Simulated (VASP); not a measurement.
The system is Au.

```
CELL_PARAMETERS angstrom
1.41131 -2.55593 0.00000
1.41131 2.55593 0.00000
0.00000 0.00000 4.89317
ATOMIC_POSITIONS crystal
Au 0.66533 0.33467 0.25000
Au 0.33467 0.66533 0.75000
```

| Item | Value |
| --- | --- |
| Program | VASP 6.6.1 |
| Task | relaxation of cell and atoms |
| Functional | PBE |
| Potentials or basis | VASP PAW PBE potentials, release 64 (Au) |
| Cutoff | 500 eV |
| k mesh | 16 × 16 × 10 |
| Occupations | gaussian, width 0.1 eV |
| Spin | no spin polarisation |

At the start: pressure 2.9 GPa; volume 17.65 Å³/atom.

How do energy, volume and symmetry change on relaxing?

Over 8 steps the energy falls by 4.0 meV/atom and the volume is 17.99 Å³/atom (+1.9 %); space group Cmcm (No. 63, to 0.1 Å) before and after.

The path:
| step | energy change (eV) | largest force (eV/Å) | pressure (GPa) | volume (Å³) |
| --- | --- | --- | --- | --- |
| 1 | 0.0000 | 0.0152 | 2.91 | 35.30 |
| 2 | 0.0029 | 0.0056 | -3.39 | 36.97 |
| 3 | -0.0073 | 0.0096 | -0.16 | 36.04 |
| 4 | -0.0078 | 0.0089 | -0.05 | 36.00 |
| 5 | -0.0080 | 0.0080 | 0.08 | 35.96 |
| 6 | -0.0080 | 0.0079 | 0.08 | 35.95 |
| 7 | -0.0080 | 0.0071 | -0.10 | 36.00 |
| 8 | -0.0080 | 0.0075 | -0.02 | 35.98 |

Final structure:
```
Au
1.0
     1.43374   -2.56717    0.00000
     1.43374    2.56717    0.00000
     0.00000    0.00000    4.88778
Au
2
Direct
  0.66505 0.33495 0.25000
  0.33495 0.66505 0.75000
```

Run time: the PBE cell relaxation behind this (2 atoms in its input) took 24 min (wall time) on one MPI rank of virtual AMD Turin. Command: `mpirun -np 1 vasp_std > vasp.out`. The host was shared, so the time is rough.
